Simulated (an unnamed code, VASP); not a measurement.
## SiPb in VASP and in the unnamed code

Contents of INCAR:

```
  PREC = Accurate
  ENCUT = 520
  EDIFF = 1E-8
  ISMEAR = -1
  SIGMA = 0.05
  LREAL = False
  LASPH = True
  NELM = 60
  ALGO = Normal
  ISIF = 2
  LWAVE = False
  LCHARG = False
  GGA = PE
  LEFG = True
  NBANDS = 16
```

The input KPOINTS:

```
Automatic mesh
0
Gamma
  13 13 13
```

The input POSCAR:

```
SiPb
1.0
    0.0000000000      2.8911628641      2.8911628641
    2.8911628641      0.0000000000      2.8911628641
    2.8911628641      2.8911628641      0.0000000000
Pb Si
1 1
Direct
    0.0000000000      0.0000000000      0.0000000000
    0.5000000000      0.5000000000      0.5000000000
```

Input for the unnamed code:

```yaml
crystal:
  lattice:
    - [0.0, 2.8911628641, 2.8911628641]
    - [2.8911628641, 0.0, 2.8911628641]
    - [2.8911628641, 2.8911628641, 0.0]
  atoms:
    - { symbol: Pb, position: [0.0, 0.0, 0.0] }
    - { symbol: Si, position: [0.5, 0.5, 0.5] }
kpoints:
  mp_grid: { grid: [13, 13, 13] }
scf:
  occupations: { method: fermi_dirac, width: 0.05 }
hamiltonian:
  xc: pbe
  pseudopotentials: { kind: paw }
output:
  forces: true
  stress: true
  eigenvalues: true
  efg: { contact_densities: true }
  write_density: true
  write_potential: true
  elf: true
  volumetric_format: npy
```

Change from the starting cell: volume scaled by 0.96, PAW files.

Alike in both runs: task electric field gradients; functional PBE; k mesh 13 × 13 × 13; occupations fermi-dirac, width 0.05 eV; no spin polarisation.

|  | VASP | unnamed code |
| --- | --- | --- |
| version | VASP 6.6.1 | unnamed code |
| potentials or method | VASP PAW PBE potentials, release 64 (Pb_d, Si) | PAW with the unnamed code's default frozen-core files, scalar-relativistic |
| plane-wave cutoff (eV) | 520 | 420 |
| valence electrons in the cell | 18 | 18 |

```tsv
	VASP	unnamed code	unnamed code less VASP
pressure (GPa)	2.3	2.3	+0.04
```

Spin-orbit coupling is off throughout.

How long it took:

- unnamed code: 5.2 s of wall time on 1 thread (processor not recorded), started by `dft run input.yaml --threads 1 --pin off --max-ram 2048MiB --backend cpu --events-out ev --progress --plain --runs-dir out`.

Each time is that of a single run on a host shared with other jobs, which can slow it. A run may also have computed things that aren't shown. The unnamed code was a development build.
